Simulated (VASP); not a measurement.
Wanted: the native input for a VASP 6.6.1 run.

* Task: single point
* Functional: PBEsol
* Potentials or basis: VASP PAW PBE potentials, release 64 (Mg, O)
* Cutoff: 600 eV
* k mesh: 2 × 4 × 3
* Occupations: gaussian, width 0.01 eV
* Spin: no spin polarisation
* Dipole correction: no
* Further INCAR settings: ALGO = Normal; EDIFF = 1e-06; NBANDS = 26

The structure of MgO lies in POSCAR:

```
MgO
1.0
    6.9727560734     -0.0000000424      0.0000000000
   -1.7431890367      3.0192919788      0.0000000000
    0.0000000000      0.0000000000      4.1780410000
Mg O
4 4
Direct
    0.3333333333      0.3333333333      0.7500000000
    0.1666666667      0.6666666667      0.2500000000
    0.8333333333      0.3333333333      0.7500000000
    0.6666666667      0.6666666667      0.2500000000
    0.3333333333      0.3333333333      0.2500000000
    0.1666666667      0.6666666667      0.7500000000
    0.8333333333      0.3333333333      0.2500000000
    0.6666666667      0.6666666667      0.7500000000
```

One way to write it, as run:

INCAR

```
SYSTEM = MgO
  PREC = Accurate
  ENCUT = 600
  EDIFF = 1E-6
  ISMEAR = 0
  SIGMA = 0.01
  LREAL = .FALSE.
  LASPH = .TRUE.
  NELM = 120
  ALGO = Normal
  ISIF = 2
  LWAVE = .FALSE.
  LCHARG = .TRUE.
  GGA = PS
  LELF = .TRUE.
  LVHAR = .TRUE.
  NBANDS = 26
  GGA_COMPAT = .FALSE.
```

KPOINTS

```
Automatic mesh
0
G
  2 4 3
  0 0 0
```

Potentials or basis: VASP PAW PBE potentials, release 64 (Mg, O).

Launch:

```bash
$ cat potpaw_PBE.64/Mg/POTCAR potpaw_PBE.64/O/POTCAR > POTCAR
$ mpirun -np 1 vasp_std > vasp.out
```

Results of the run:

The pressure is 0.6 GPa and the band gap on the k mesh is 3.31 eV.

Caveat: the k points lie up to 0.52 Å⁻¹ apart; the PAW data sets were made with another functional, which shifts forces and pressure a little.

Wall time 30 s on 1 thread of AMD EPYC 7R43 64-Core Processor (Zen 3), on a shared host, peak memory 0.19 GiB.
